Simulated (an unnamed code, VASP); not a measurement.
One calculation of B2N3O, two programs

```
CELL_PARAMETERS angstrom
3.91749 0.00000 0.00000
-1.95874 3.39264 0.00000
0.00000 0.00000 5.20550
ATOMIC_POSITIONS crystal
B 0.00000 0.00000 0.74997
B 0.00000 0.00000 0.25003
N 0.33333 0.66667 0.02291
N 0.66667 0.33333 0.97709
N 0.00000 0.00000 0.50000
O 0.00000 0.00000 0.00000
```

Alike in both runs: task single point; functional PBE; k mesh 6 × 6 × 4; occupations gaussian, width 0.1 eV; collinear spin.

|  | VASP | unnamed code |
| --- | --- | --- |
| version | VASP 6.6.1 | unnamed code |
| potentials or method | VASP PAW PBE potentials, release 64 (B, N, O) | scalar-relativistic, plane waves, PAW |
| plane-wave cutoff (eV) | 520 | 420 |
| valence electrons in the cell | 27 | 27 |

The unnamed code gave:

| Property | Result |
| --- | --- |
| gap on the k mesh at the Fermi level (eV) | none |
| pressure (GPa) | 0.9 |
| traceless stress, the component that is largest in VASP (GPa) | -1.87 |
| rms of the force components (eV/Å) | 0.117 |
| net moment per atom (μB) | 0.13 |
| size of the moment on the site where the two differ most (μB) | 0.33 |

Problem. Which values does VASP return?

Solution. gap on the k mesh at the Fermi level (eV): none; pressure (GPa): 0.5; traceless stress, the component that is largest in VASP (GPa): -2.27; rms of the force components (eV/Å): 0.110; net moment per atom (μB): 0.13; size of the moment on the site where the two differ most (μB): 0.28.

Site moments also hang on the region over which each program counts them. Atom by atom the forces differ by 0.014 eV/Å (rms over components). A gap of «none» marks a metal or a gap that the smearing closes.

How long it took:

|  | VASP | unnamed code |
| --- | --- | --- |
| wall time | not given | 8.6 s |
| run on | 1 core | 1 thread |
| processor | Intel Xeon Platinum 8259CL (Skylake/Cascade Lake) | Intel Xeon at 2.7 GHz |
| launch command | `mpirun -np 1 vasp_std > vasp.out` | `dft run input.yaml --threads 1 --pin off --max-ram 2560MiB --backend cpu --events-out ev --progress --plain --runs-dir out` |

Each run was timed once on a shared host, so it is rough. A time includes anything else that the run computed. The unnamed code was a development build.
